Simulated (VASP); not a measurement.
Set up this calculation in VASP 6.6.1, as the native input.

| Quantity | Value |
| --- | --- |
| Task | single point |
| Functional | r2SCAN |
| Potentials or basis | VASP PAW PBE potentials, release 64 (Ag, O) |
| Cutoff | 660 eV |
| k mesh | 4 × 4 × 4 |
| Occupations | fermi-dirac, width 0.02 eV |
| Spin | no spin polarisation |
| Dipole correction | no |
| Further INCAR settings | ALGO = Normal; EDIFF = 1e-06; NBANDS = 37 |

Crystal: Ag2O.

```
Ag O
1.0
     4.65902    0.00000    0.00000
     0.00000    4.65902    0.00000
     0.00000    0.00000    4.65902
Ag O
4 2
Direct
  0.25000 0.25000 0.25000
  0.25000 0.75000 0.75000
  0.75000 0.75000 0.25000
  0.75000 0.25000 0.75000
  0.00000 0.00000 0.00000
  0.50000 0.50000 0.50000
```

These files were run (other wordings do the same):

POSCAR

```
Ag2O
1.0
    4.6590245074      0.0000000000      0.0000000000
    0.0000000000      4.6590245074      0.0000000000
    0.0000000000      0.0000000000      4.6590245074
Ag O
4 2
Direct
    0.2500000000      0.2500000000      0.2500000000
    0.2500000000      0.7500000000      0.7500000000
    0.7500000000      0.7500000000      0.2500000000
    0.7500000000      0.2500000000      0.7500000000
    0.0000000000      0.0000000000      0.0000000000
    0.5000000000      0.5000000000      0.5000000000
```

INCAR.step1

```
SYSTEM = Ag2O
  ALGO = Normal
  EDIFF = 1E-5
  ENCUT = 660
  GGA = PE
  GGA_COMPAT = .FALSE.
  ISMEAR = -1
  LASPH = .TRUE.
  LCHARG = .FALSE.
  LREAL = .FALSE.
  LWAVE = .TRUE.
  NBANDS = 37
  NELM = 120
  PREC = Accurate
  SIGMA = 0.02
```

INCAR.step2

```
SYSTEM = Ag2O
  ALGO = Normal
  EDIFF = 1E-6
  ENCUT = 660
  GGA_COMPAT = .FALSE.
  ISIF = 2
  ISMEAR = -1
  ISTART = 1
  LASPH = .TRUE.
  LCHARG = .FALSE.
  LMIXTAU = .TRUE.
  LREAL = .FALSE.
  LWAVE = .FALSE.
  METAGGA = R2SCAN
  NBANDS = 37
  NELM = 120
  PREC = Accurate
  SIGMA = 0.02
```

KPOINTS

```
k-points
0
G
  4 4 4
  0 0 0
```

Potentials or basis: VASP PAW PBE potentials, release 64 (Ag, O).

The run is started by

```bash
$ cat potpaw_PBE.64/Ag/POTCAR potpaw_PBE.64/O/POTCAR > POTCAR
$ cp INCAR.step1 INCAR
$ mpirun -np 1 vasp_std > vasp.out
$ cp INCAR.step2 INCAR
$ mpirun -np 1 vasp_std > vasp.out
```

Results of the run:

```json
{
 "Pressure": "5.9 GPa",
 "Band gap on the k mesh": "0.34 eV"
}
```

Caveat: the cell stands under pressure; semilocal functionals underestimate gaps, and a narrow one can read as zero; the PAW data sets were made with another functional, which shifts forces and pressure a little.

It took 2.4 min on 1 thread of Intel(R) Xeon(R) 6975P-C (Granite Rapids), on a shared host, peak memory 0.26 GiB.
